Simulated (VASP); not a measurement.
# Ta (Fm-3m) in VASP: further runs

Ta is run at these levels: PBE; tasks: single point.

All numbers are computed with VASP 6.6.1; they aren't measurements. Logs are shortened: lines on timing, memory, paths and dates and some standing lists are left out, and cuts for length are marked.

### Step 1. The cell of the first run

It takes space group Fm-3m (No. 225, cubic). The conventional cell has a = 4.223 Å, b = 4.223 Å, c = 4.223 Å, α = 90.00°, β = 90.00°, γ = 90.00°. Ta (site symmetry m-3m) has 12 Ta at 2.99 Å within 3.9 Å.

### Step 2. Single point, PBE

File INCAR:

```
SYSTEM = Ta
ALGO = Normal ; EDIFF = 1E-6
ENCUT = 520 ; GGA = PE
ISIF = 2 ; ISMEAR = -1
LASPH = .True. ; LCHARG = .False.
LREAL = .False. ; LWAVE = .False.
NBANDS = 12 ; NELM = 100
PREC = Accurate ; SIGMA = 0.05
```

File KPOINTS:

```
k-points
0
Gamma
  14 14 14
  0 0 0
```

File POSCAR:

```
Ta
1.0
    0.0000000000      2.1113233634      2.1113233634
    2.1113233634      0.0000000000      2.1113233634
    2.1113233634      2.1113233634      0.0000000000
Ta
1
Direct
    0.0000000000      0.0000000000      0.0000000000
```

Potentials or basis: VASP PAW PBE potentials, release 64 (Ta_pv).

Command:

```
$ cat potpaw_PBE.64/Ta_pv/POTCAR > POTCAR
$ mpirun -np 1 vasp_std > vasp.out
```

OUTCAR:

```text
SYSTEM = Ta
   EDIFF = 1E-6
   ENCUT = 520
   GGA = PE
   ISIF = 2
   ISMEAR = -1
   LASPH = .True.
   LREAL = .False.
   NELM = 100
   PREC = Accurate

 ion  position               nearest neighbor table
   1  0.000  0.000  0.000-

  LATTYP: Found a face centered cubic cell.
 ALAT       =     4.2226467268

  Lattice vectors:

 A1 = (   0.0000000000,   2.1113233634,   2.1113233634)
 A2 = (   2.1113233634,   0.0000000000,   2.1113233634)
 A3 = (   2.1113233634,   2.1113233634,   0.0000000000)

Analysis of symmetry for initial positions (statically):
=====================================================================
 Subroutine PRICEL returns:
 Original cell was already a primitive cell.

 Routine SETGRP: Setting up the symmetry group for a
 face centered cubic supercell.

 Subroutine GETGRP returns: Found 48 space group operations
 (whereof 48 operations were pure point group operations)
 out of a pool of 48 trial point group operations.

The static configuration has the point symmetry O_h .

Analysis of symmetry for dynamics (positions and initial velocities):
=====================================================================
 Subroutine PRICEL returns:
 Original cell was already a primitive cell.

 Routine SETGRP: Setting up the symmetry group for a
 face centered cubic supercell.

 Subroutine GETGRP returns: Found 48 space group operations
 (whereof 48 operations were pure point group operations)
 out of a pool of 48 trial point group operations.

The dynamic configuration has the point symmetry O_h .

 Subroutine INISYM returns: Found 48 space group operations
 (whereof 48 operations are pure point group operations),
 and found     1 'primitive' translations

----------------------------------------------------------------------------------------

                                     Primitive cell

  volume of cell :      18.8232

  direct lattice vectors                    reciprocal lattice vectors
     0.000000000  2.111323363  2.111323363    -0.236818295  0.236818295  0.236818295
     2.111323363  0.000000000  2.111323363     0.236818295 -0.236818295  0.236818295
     2.111323363  2.111323363  0.000000000     0.236818295  0.236818295 -0.236818295

  length of vectors
     2.985862135  2.985862135  2.985862135     0.410181320  0.410181320  0.410181320

  position of ions in fractional coordinates (direct lattice)
     0.000000000  0.000000000  0.000000000

  ion indices of the primitive-cell ions
   primitive index   ion index
[... 75 lines left out ...]
   EDIFFG = 0.1E-04   stopping-criterion for IOM
   NSW    =      0    number of steps for IOM
   IBRION =     -1    ionic relax: 0-MD 1-quasi-New 2-CG
   NFREE  =      0    steps in history (QN), initial steepest desc. (CG)
   ISIF   =      2    stress and relaxation
   ISYM   =      2    0-nonsym 1-usesym 2-fastsym
   POTIM  = 0.5000    time-step for ionic-motion
   TEBEG  =    0.0;   TEEND  =   0.0 temperature during run
   PSTRESS=    0.0 pullay stress
   NELECT =      11.0000    total number of electrons
   NUPDOWN=      -1.0000    fix difference up-down
   EMIN   =  10.00;   EMAX   =-10.00  energy-range for DOS
   EFERMI =   0.00;   METHOD = LEGACY
   ISMEAR =    -1;   SIGMA  =   0.05  broadening in eV -4-tet -1-fermi 0-gaus
   EFERMI_NEDOS =   21; number of points for ismear=-14 and -15
   IALGO  =     38    algorithm
   IMIX   =      4    mixing-type and parameters
     AMIX     =   0.40;   BMIX     =  1.00
     AMIX_MAG =   1.60;   BMIX_MAG =  1.00
  volume/ion in A,a.u.               =      18.82       127.03
  Fermi-wavevector in a.u.,A,eV,Ry     =   1.368698  2.586464 25.488260  1.873334
  Thomas-Fermi vector in A             =   2.494639
   LORBIT       =      0    0 simple, 1 ext, 2 COOP (PROOUT), +10 PAW based schemes
   GGA     = PE    functional components
   LHFCALC =     F    Hartree Fock is set to
   AEXX    =    0.0000 exact exchange contribution
   IVDW    =     0    specifies the selected vdW correction
   LEPSILON=     F    determine dielectric tensor
   LRPA    =     F    only Hartree local field effects (RPA)
 non-spin polarized calculation
  energy-cutoff  :      520.00
  volume of cell :       18.82
 maximum number of plane-waves:       531
 NGX is ok and might be reduce to    24
   NGX = 11   NGY = 11   NGZ = 11

 number of electron      11.0000001 magnetization

 Free energy of the ion-electron system (eV)
  ---------------------------------------------------
  ext. energy  EPLUGINS =         0.00000000
  ---------------------------------------------------
  free energy    TOTEN  =       -11.57768765 eV

  energy without entropy =      -11.56789583  energy(sigma->0) =      -11.57279174

 E-fermi :   5.5115     XC(G=0): -12.3975

 val. band max:        5.4984388152   @ k =  -0.0714   0.0714   0.0000
 cond. band min:       5.5318871395   @ k =   0.5000   0.2857   0.0000
 fundamental gap:      0.0334483243
 Fermi energy:         5.5115329694

 k-point     1 :       0.0000    0.0000    0.0000
  band No.  band energies     occupation
      1     -28.1326      2.00000
      2     -28.1326      2.00000
      3     -28.1326      2.00000
      4      -2.6137      2.00000
      5       5.9520      0.00030
      6       5.9520      0.00030
      7       5.9520      0.00030
      8       8.9394      0.00000
      9       8.9394      0.00000
     10      17.9587      0.00000
     11      19.6311      0.00000
     12      22.8043      0.00000
[... 331 lines left out ...]
 k-point    24 :       0.2857    0.1429    0.0000
  band No.  band energies     occupation
      1     -28.6458      2.00000
      2     -28.2706      2.00000
      3     -28.2604      2.00000
      4      -0.0762      2.00000
      5       4.2239      2.00000
      6       6.0846      0.00002
      7       7.0124      0.00000
      8       8.2638      0.00000
      9       9.9196      0.00000
     10      19.4212      0.00000
     11      19.6494      0.00000
     12      22.3901      0.00000

 [... further k-points ...]
[... 5 lines left out ...]
  --------------------------------------------------------------------------------------
  -------------------------------------------------------------------------------------
  Total        0.0032070      0.0032070      0.0032070     -0.0000000      0.0000000      0.0000000
  in kB        0.2729674      0.2729674      0.2729674     -0.0000000      0.0000000      0.0000000
  external PRESSURE =       0.2729674 kB  Pullay stress =       0.0000000 kB

 VOLUME and BASIS-vectors are now :
 -----------------------------------------------------------------------------
  energy-cutoff  :      520.00
  volume of cell :       18.82
      direct lattice vectors                 reciprocal lattice vectors
     0.000000000  2.111323363  2.111323363    -0.236818295  0.236818295  0.236818295
     2.111323363  0.000000000  2.111323363     0.236818295 -0.236818295  0.236818295
     2.111323363  2.111323363  0.000000000     0.236818295  0.236818295 -0.236818295

 POSITION                                       TOTAL-FORCE (eV/Angst)
 -----------------------------------------------------------------------------------
      0.00000      0.00000      0.00000         0.000000      0.000000      0.000000
 -----------------------------------------------------------------------------------
    total drift:                               -0.000000      0.000000      0.000000

  FREE ENERGIE OF THE ION-ELECTRON SYSTEM (eV)
  ---------------------------------------------------
  free  energy   TOTEN  =       -11.5776876469 eV

  energy  without entropy=      -11.5678958279  energy(sigma->0) =      -11.57279174
```

stdout:

```text
POSCAR found type information on POSCAR Ta
 POSCAR found :  1 types and       1 ions
 scaLAPACK will be used
 LDA part: xc-table for (Slater+PW92), standard interpolation
 POSCAR, INCAR and KPOINTS ok, starting setup
 FFT: planning ... GRIDC
 FFT: planning ... GRID_SOFT
 FFT: planning ... GRID
 WAVECAR not read
 entering main loop
```

It took 12 s on 1 thread of Intel Xeon 6975P-C, shared host; peak memory 0.15 GiB.

Results:

| Property | Result |
| --- | --- |
| Free energy | -11.5777 eV |
| Pressure | 0.0 GPa |

Levels at points of the mesh, in eV from the Fermi level:
| k point | band 3 | band 4 | band 5 | band 6 | band 7 | band 8 |
| --- | --- | --- | --- | --- | --- | --- |
| (0.00, 0.00, 0.00) | -33.64 | -8.13 | 0.44 | 0.44 | 0.44 | 3.43 |
| (0.50, 0.00, 0.00) | -33.78 | -4.61 | 0.22 | 0.22 | 0.66 | 5.75 |
| (0.50, 0.50, 0.00) | -34.01 | -4.38 | -3.34 | 2.86 | 5.74 | 6.44 |

Caveat: spin-orbit coupling is left out, which moves the levels of the heavy elements.

[end of part 1 of 2]
